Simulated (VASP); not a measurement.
# CoO (F-43m) in VASP: a series of runs

CoO is run at these levels: PBE+U; tasks: single point.

All numbers are computed with VASP 6.6.1; they aren't measurements. Logs are shortened: lines on timing, memory, paths and dates and some standing lists are left out, and cuts for length are marked.

## (1) The cell of the first run

It takes space group F-43m (No. 216, cubic). The conventional cell has a = 4.369 Å, b = 4.369 Å, c = 4.369 Å, α = 90.00°, β = 90.00°, γ = 90.00°. Co (site symmetry -43m) has 4 O at 1.89 Å within 2.5 Å. O (site symmetry -43m) has 4 Co at 1.89 Å within 2.5 Å.

## (2) Single point, PBE+U

Input file INCAR:

```
SYSTEM = CoO
  ALGO = Normal
  EDIFF = 1E-7
  ENCUT = 520
  GGA = PE
  ISIF = 2
  ISMEAR = 0
  LASPH = .True.
  LCHARG = .False.
  LDAU = .True.
  LDAUJ = 0 0
  LDAUL = 2 -1
  LDAUPRINT = 1
  LDAUTYPE = 2
  LDAUU = 3.32 0
  LMAXMIX = 4
  LREAL = .False.
  LWAVE = .False.
  NBANDS = 14
  NELM = 150
  PREC = Accurate
  SIGMA = 0.02
```

Input file KPOINTS:

```
k-points
0
Gamma
  14 14 14
  0 0 0
```

Input file POSCAR:

```
CoO
1.0
    0.0000000000      2.1843955592      2.1843955592
    2.1843955592      0.0000000000      2.1843955592
    2.1843955592      2.1843955592      0.0000000000
Co O
1 1
Direct
    0.0000000000      0.0000000000      0.0000000000
    0.2500000000      0.2500000000      0.2500000000
```

Potentials or basis: VASP PAW PBE potentials, release 64 (Co, O).

Run with:

```sh
> cat potpaw_PBE.64/Co/POTCAR potpaw_PBE.64/O/POTCAR > POTCAR
> mpirun -np 1 vasp_std > vasp.out
```

OUTCAR:

```text
SYSTEM = CoO
   EDIFF = 1E-7
   ENCUT = 520
   GGA = PE
   ISIF = 2
   ISMEAR = 0
   LASPH = .True.
   LREAL = .False.
   NELM = 150
   PREC = Accurate

 ion  position               nearest neighbor table
   1  0.000  0.000  0.000-   2 1.89   2 1.89   2 1.89   2 1.89
   2  0.250  0.250  0.250-   1 1.89   1 1.89   1 1.89   1 1.89

  LATTYP: Found a face centered cubic cell.
 ALAT       =     4.3687911184

  Lattice vectors:

 A1 = (   0.0000000000,   2.1843955592,   2.1843955592)
 A2 = (   2.1843955592,   0.0000000000,   2.1843955592)
 A3 = (   2.1843955592,   2.1843955592,   0.0000000000)

Analysis of symmetry for initial positions (statically):
=====================================================================
 Subroutine PRICEL returns:
 Original cell was already a primitive cell.

 Routine SETGRP: Setting up the symmetry group for a
 face centered cubic supercell.

 Subroutine GETGRP returns: Found 24 space group operations
 (whereof 24 operations were pure point group operations)
 out of a pool of 48 trial point group operations.

The static configuration has the point symmetry T_d .

Analysis of symmetry for dynamics (positions and initial velocities):
=====================================================================
 Subroutine PRICEL returns:
 Original cell was already a primitive cell.

 Routine SETGRP: Setting up the symmetry group for a
 face centered cubic supercell.

 Subroutine GETGRP returns: Found 24 space group operations
 (whereof 24 operations were pure point group operations)
 out of a pool of 48 trial point group operations.

The dynamic configuration has the point symmetry T_d .

 Subroutine INISYM returns: Found 24 space group operations
 (whereof 24 operations are pure point group operations),
 and found     1 'primitive' translations

----------------------------------------------------------------------------------------

                                     Primitive cell

  volume of cell :      20.8461

  direct lattice vectors                    reciprocal lattice vectors
     0.000000000  2.184395559  2.184395559    -0.228896272  0.228896272  0.228896272
     2.184395559  0.000000000  2.184395559     0.228896272 -0.228896272  0.228896272
     2.184395559  2.184395559  0.000000000     0.228896272  0.228896272 -0.228896272

  length of vectors
     3.089201825  3.089201825  3.089201825     0.396459973  0.396459973  0.396459973

  position of ions in fractional coordinates (direct lattice)
     0.000000000  0.000000000  0.000000000
     0.250000000  0.250000000  0.250000000

  ion indices of the primitive-cell ions
   primitive index   ion index
                 1           1
                 2           2

----------------------------------------------------------------------------------------

 KPOINTS: k-points

Automatic generation of k-mesh.
 Grid dimensions read from file:
 generate k-points for:   14   14   14

 Generating k-lattice:

  Cartesian coordinates                     Fractional coordinates (reciprocal lattice)
    -0.016349734  0.016349734  0.016349734     0.071428571  0.000000000  0.000000000
     0.016349734 -0.016349734  0.016349734     0.000000000  0.071428571  0.000000000
     0.016349734  0.016349734 -0.016349734     0.000000000  0.000000000  0.071428571

  Length of vectors
     0.028318569  0.028318569  0.028318569

  Shift w.r.t. Gamma in fractional coordinates (k-lattice)
     0.000000000  0.000000000  0.000000000

 Subroutine IBZKPT returns following result:
 ===========================================

 Found    104 irreducible k-points:

 Following reciprocal coordinates:
            Coordinates               Weight
  0.000000  0.000000  0.000000      1.000000
  0.071429  0.000000  0.000000      8.000000
  0.142857  0.000000  0.000000      8.000000
  0.214286  0.000000  0.000000      8.000000
  0.285714  0.000000  0.000000      8.000000
[... 41 lines left out ...]
   NSW    =      0    number of steps for IOM
   IBRION =     -1    ionic relax: 0-MD 1-quasi-New 2-CG
   NFREE  =      0    steps in history (QN), initial steepest desc. (CG)
   ISIF   =      2    stress and relaxation
   ISYM   =      2    0-nonsym 1-usesym 2-fastsym
   POTIM  = 0.5000    time-step for ionic-motion
   TEBEG  =    0.0;   TEEND  =   0.0 temperature during run
   PSTRESS=    0.0 pullay stress
   NELECT =      15.0000    total number of electrons
   NUPDOWN=      -1.0000    fix difference up-down
   EMIN   =  10.00;   EMAX   =-10.00  energy-range for DOS
   EFERMI =   0.00;   METHOD = LEGACY
   ISMEAR =     0;   SIGMA  =   0.02  broadening in eV -4-tet -1-fermi 0-gaus
   EFERMI_NEDOS =   21; number of points for ismear=-14 and -15
   IALGO  =     38    algorithm
   IMIX   =      4    mixing-type and parameters
     AMIX     =   0.40;   BMIX     =  1.00
     AMIX_MAG =   1.60;   BMIX_MAG =  1.00
  volume/ion in A,a.u.               =      10.42        70.34
  Fermi-wavevector in a.u.,A,eV,Ry     =   1.467002  2.772231 29.281019  2.152094
  Thomas-Fermi vector in A             =   2.582672
   LORBIT       =      0    0 simple, 1 ext, 2 COOP (PROOUT), +10 PAW based schemes
 LDA+U is selected, type is set to LDAUTYPE =  2
   angular momentum for each species LDAUL =     2   -1
   U (eV)           for each species LDAUU =   3.3  0.0
   J (eV)           for each species LDAUJ =   0.0  0.0
   GGA     = PE    functional components
   LHFCALC =     F    Hartree Fock is set to
   AEXX    =    0.0000 exact exchange contribution
   IVDW    =     0    specifies the selected vdW correction
   LEPSILON=     F    determine dielectric tensor
   LRPA    =     F    only Hartree local field effects (RPA)
 non-spin polarized calculation
 Gauss-broadening in eV      SIGMA  =   0.02
  energy-cutoff  :      520.00
  volume of cell :       20.85
 maximum number of plane-waves:       570
   NGX = 11   NGY = 11   NGZ = 11

atom =   1  type =  1  l = 2

 onsite density matrix

spin component  1

  0.6397 -0.0000  0.0000 -0.0000 -0.0000
 -0.0000  0.6397 -0.0000 -0.0000  0.0000
  0.0000 -0.0000  0.9159  0.0000  0.0000
 -0.0000 -0.0000  0.0000  0.6397  0.0000
 -0.0000  0.0000  0.0000  0.0000  0.9159

spin component  2

  0.6397 -0.0000  0.0000 -0.0000 -0.0000
 -0.0000  0.6397 -0.0000 -0.0000  0.0000
  0.0000 -0.0000  0.9159  0.0000  0.0000
 -0.0000 -0.0000  0.0000  0.6397  0.0000
 -0.0000  0.0000  0.0000  0.0000  0.9159

 occupancies and eigenvectors

  o =  0.6397  v =  0.0000  0.6386  0.0000 -0.7696  0.0000  0.0000  0.0000  0.0000  0.0000  0.0000      0.0000  0.0000  0.0000  0.0000  0.0000  0.0000  0.0000  0.0000  0.0000  0.0000
  o =  0.6397  v =  0.0000  0.0000  0.0000  0.0000  0.0000  0.0000  0.6386  0.0000 -0.7696  0.0000      0.0000  0.0000  0.0000  0.0000  0.0000  0.0000  0.0000  0.0000  0.0000  0.0000
  o =  0.6397  v =  0.0000  0.7696  0.0000  0.6386  0.0000  0.0000  0.0000  0.0000  0.0000  0.0000      0.0000  0.0000  0.0000  0.0000  0.0000  0.0000  0.0000  0.0000  0.0000  0.0000
  o =  0.6397  v =  0.0000  0.0000  0.0000  0.0000  0.0000  0.0000  0.7696  0.0000  0.6386  0.0000      0.0000  0.0000  0.0000  0.0000  0.0000  0.0000  0.0000  0.0000  0.0000  0.0000
  o =  0.6397  v =  0.0000  0.0000  0.0000  0.0000  0.0000  1.0000  0.0000  0.0000  0.0000  0.0000      0.0000  0.0000  0.0000  0.0000  0.0000  0.0000  0.0000  0.0000  0.0000  0.0000
  o =  0.6397  v =  1.0000  0.0000  0.0000  0.0000  0.0000  0.0000  0.0000  0.0000  0.0000  0.0000      0.0000  0.0000  0.0000  0.0000  0.0000  0.0000  0.0000  0.0000  0.0000  0.0000
  o =  0.9159  v =  0.0000 -0.0000  0.0159  0.0000  0.9999  0.0000  0.0000  0.0000  0.0000  0.0000      0.0000  0.0000  0.0000  0.0000  0.0000  0.0000  0.0000  0.0000  0.0000  0.0000
  o =  0.9159  v =  0.0000  0.0000  0.0000  0.0000  0.0000  0.0000 -0.0000  0.0159  0.0000  0.9999      0.0000  0.0000  0.0000  0.0000  0.0000  0.0000  0.0000  0.0000  0.0000  0.0000
  o =  0.9159  v =  0.0000  0.0000 -0.9999  0.0000  0.0159  0.0000  0.0000  0.0000  0.0000  0.0000      0.0000  0.0000  0.0000  0.0000  0.0000  0.0000  0.0000  0.0000  0.0000  0.0000
  o =  0.9159  v =  0.0000  0.0000  0.0000  0.0000  0.0000  0.0000  0.0000 -0.9999  0.0000  0.0159      0.0000  0.0000  0.0000  0.0000  0.0000  0.0000  0.0000  0.0000  0.0000  0.0000

 number of electron      14.9999993 magnetization

 Free energy of the ion-electron system (eV)
  ---------------------------------------------------
  ext. energy  EPLUGINS =         0.00000000
  ---------------------------------------------------
  free energy    TOTEN  =       -10.16157551 eV

  energy without entropy =      -10.16099215  energy(sigma->0) =      -10.16128383

 E-fermi :   7.0645     XC(G=0): -11.7307

 val. band max:        7.0509897228   @ k =   0.3571   0.3571   0.0000
 cond. band min:       7.0667138866   @ k =  -0.3571   0.3571   0.0000
 fundamental gap:      0.0157241638
 Fermi energy:         7.0644796714

 k-point     1 :       0.0000    0.0000    0.0000
  band No.  band energies     occupation
      1     -13.8206      2.00000
      2       0.6130      2.00000
      3       0.6130      2.00000
      4       0.6130      2.00000
      5       4.7835      2.00000
      6       4.7835      2.00000
      7       7.6309      0.00000
      8       8.5704      0.00000
      9       8.5705      0.00000
     10       8.5705      0.00000
     11      22.3309      0.00000
     12      22.3309      0.00000
     13      22.3309      0.00000
     14      28.3906      0.00000
[... 377 lines left out ...]
      1     -13.4067      2.00000
      2      -0.2448      2.00000
      3       0.7964      2.00000
      4       0.8487      2.00000
      5       4.6180      2.00000
      6       4.9445      2.00000
      7       7.2601      0.00000
      8       7.8705      0.00000
      9       7.9768      0.00000
     10      10.4965      0.00000
     11      18.7749      0.00000
     12      21.2673      0.00000
     13      21.9091      0.00000
     14      24.0680      0.00000

 [... further k-points ...]

------------------------ aborting loop because EDIFF is reached ----------------------------------------

  FORCE on cell =-STRESS in cart. coord.  units (eV):
  Direction    XX          YY          ZZ          XY          YZ          ZX
  --------------------------------------------------------------------------------------
  -------------------------------------------------------------------------------------
  Total       -0.4917163     -0.4917163     -0.4917163      0.0000000      0.0000000      0.0000000
  in kB      -37.7921253    -37.7921253    -37.7921253      0.0000000      0.0000000      0.0000000
  external PRESSURE =     -37.7921253 kB  Pullay stress =       0.0000000 kB

 VOLUME and BASIS-vectors are now :
 -----------------------------------------------------------------------------
  energy-cutoff  :      520.00
  volume of cell :       20.85
      direct lattice vectors                 reciprocal lattice vectors
     0.000000000  2.184395559  2.184395559    -0.228896272  0.228896272  0.228896272
     2.184395559  0.000000000  2.184395559     0.228896272 -0.228896272  0.228896272
     2.184395559  2.184395559  0.000000000     0.228896272  0.228896272 -0.228896272

 POSITION                                       TOTAL-FORCE (eV/Angst)
 -----------------------------------------------------------------------------------
      0.00000      0.00000      0.00000        -0.000000     -0.000000     -0.000000
      1.09220      1.09220      1.09220         0.000000      0.000000      0.000000
 -----------------------------------------------------------------------------------
    total drift:                                0.000000      0.000000     -0.000000

  FREE ENERGIE OF THE ION-ELECTRON SYSTEM (eV)
  ---------------------------------------------------
  free  energy   TOTEN  =       -10.1615755058 eV

  energy  without entropy=      -10.1609921458  energy(sigma->0) =      -10.16128383
```

Wall time 22 s (1 thread of AMD EPYC 9R45 (Zen 5), shared host); peak memory 0.13 GiB.

What came out:

- Free energy: -10.1616 eV
- Pressure: -3.8 GPa
- Band gap on the k mesh: zero (an odd number of electrons rules out a gap without spin polarisation)

Eigenvalues of the final occupation matrices:
| site | spin | trace | eigenvalues |
| --- | --- | --- | --- |
| site 1 d | 1 | 3.75 | 0.64 0.64 0.64 0.92 0.92 |
| site 1 d | 2 | 3.75 | 0.64 0.64 0.64 0.92 0.92 |

Caveat: the cell stands under tension; an odd number of electrons without spin polarisation forces a metal; a magnetic or distorted state may lie lower; the run has no spin polarisation; U without spin polarisation on a metal has little footing.

## (3) Single point, PBE+U

This run uses another cell than the first one, of 12.48 Å³/atom.

Input file INCAR:

```
PREC = Accurate
ENCUT = 520
EDIFF = 1E-6
ISMEAR = 0
SIGMA = 0.02
LREAL = F
LASPH = T
NELM = 150
ALGO = Normal
ISIF = 2
LWAVE = F
LCHARG = T
LMAXMIX = 4
LDAU = T
LDAUTYPE = 2
LDAUL = 2 -1
LDAUU = 3.32 0
LDAUJ = 0 0
LDAUPRINT = 1
GGA = PE
LELF = T
LVHAR = T
NBANDS = 14
```

Input file KPOINTS:

```
Automatic mesh
0
Gamma
  14 14 14
```

Input file POSCAR:

```
CoO
1.0
    0.0000000000      2.3192549574      2.3192549574
    2.3192549574      0.0000000000      2.3192549574
    2.3192549574      2.3192549574      0.0000000000
Co O
1 1
Direct
    0.0000000000      0.0000000000      0.0000000000
    0.2500000000      0.2500000000      0.2500000000
```

Potentials or basis: VASP PAW PBE potentials, release 64 (Co, O).

Run with:

```sh
> cat potpaw_PBE.64/Co/POTCAR potpaw_PBE.64/O/POTCAR > POTCAR
> mpirun -np 1 vasp_std > vasp.out
```

It took 23 s on 1 thread of AMD EPYC 9R45 (Zen 5), shared host; peak memory 0.13 GiB.

It converged, with:

* Free energy: -9.7738 eV
* Pressure: -23.1 GPa
* Band gap on the k mesh: zero (an odd number of electrons rules out a gap without spin polarisation)

Levels at points of the mesh, in eV from the Fermi level:
```tsv
k point	band 5	band 6	band 7	band 8	band 9	band 10
(0.00, 0.00, 0.00)	-1.99	-1.99	0.37	1.20	1.20	1.20
(0.50, 0.00, 0.00)	-1.74	-1.74	-0.89	0.44	0.44	5.72
(0.50, 0.50, 0.00)	-1.71	-1.53	-1.37	-0.27	-0.27	5.56
```

Eigenvalues of the final occupation matrices:
| site | spin | trace | eigenvalues |
| --- | --- | --- | --- |
| site 1 d | 1 | 3.68 | 0.61 0.61 0.61 0.93 0.93 |
| site 1 d | 2 | 3.68 | 0.61 0.61 0.61 0.93 0.93 |

Caveat: the cell stands under tension; an odd number of electrons without spin polarisation forces a metal; a magnetic or distorted state may lie lower; the run has no spin polarisation; U without spin polarisation on a metal has little footing. Spin polarisation is off, so any magnetic state and its effect on volume and gap are missing.
